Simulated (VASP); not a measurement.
Write the native input for VASP 6.6.1 that does the following.

```yaml
Task: single point
Functional: PBE
Dispersion: D3(BJ)
Potentials_or_basis: VASP PAW PBE potentials, release 64 (Pb_d, F)
Cutoff: 520 eV
k_mesh: 8 × 8 × 8
Occupations: gaussian, width 0.05 eV
Spin: no spin polarisation
Dipole_correction: no
Further_INCAR_settings: ALGO = Normal; EDIFF = 1e-07; NBANDS = 21
```

The structure of PbF2 lies in POSCAR:

```
PbF2
1.0
    0.0000000000      3.0589455000      3.0143977500
    3.0589455000      0.0000000000      3.0143977500
    3.0589455000      3.0589455000      0.0000000000
Pb F
1 2
Direct
    0.0000000000      0.0000000000      0.0000000000
    0.2500000000      0.2500000000      0.2500000000
    0.7500000000      0.7500000000      0.7500000000
```

This cell differs from its parent crystal: strain +0.030 along x and y, +0.015 along z.

The input as run:

INCAR

```
SYSTEM = PbF2
ALGO = Normal
EDIFF = 1E-7
ENCUT = 520
GGA = PE
ISIF = 2
ISMEAR = 0
IVDW = 12
LASPH = .TRUE.
LCHARG = .TRUE.
LELF = .TRUE.
LREAL = .FALSE.
LVHAR = .TRUE.
LWAVE = .FALSE.
NBANDS = 21
NELM = 100
PREC = Accurate
SIGMA = 0.05
```

KPOINTS

```
k-points
0
G
  8 8 8
  0 0 0
```

Potentials or basis: VASP PAW PBE potentials, release 64 (Pb_d, F).

The run is started by

```bash
$ cat potpaw_PBE.64/Pb_d/POTCAR potpaw_PBE.64/F/POTCAR > POTCAR
$ mpirun -np 1 vasp_std > vasp.out
```

Results of the run:

| Property | Result |
| --- | --- |
| Pressure | -3.8 GPa |
| Band gap on the k mesh | 4.36 eV (least direct gap 4.54 eV) |
| Dispersion energy per atom | -0.142 eV |

Caveat: the cell differs from its parent crystal (strain +0.030 along x and y, +0.015 along z); the cell stands under tension; spin-orbit coupling is left out, which moves the levels of the heavy elements.

Wall time 24 s on 1 thread of Intel(R) Xeon(R) 6975P-C (Granite Rapids) (shared host), peak memory 0.22 GiB.
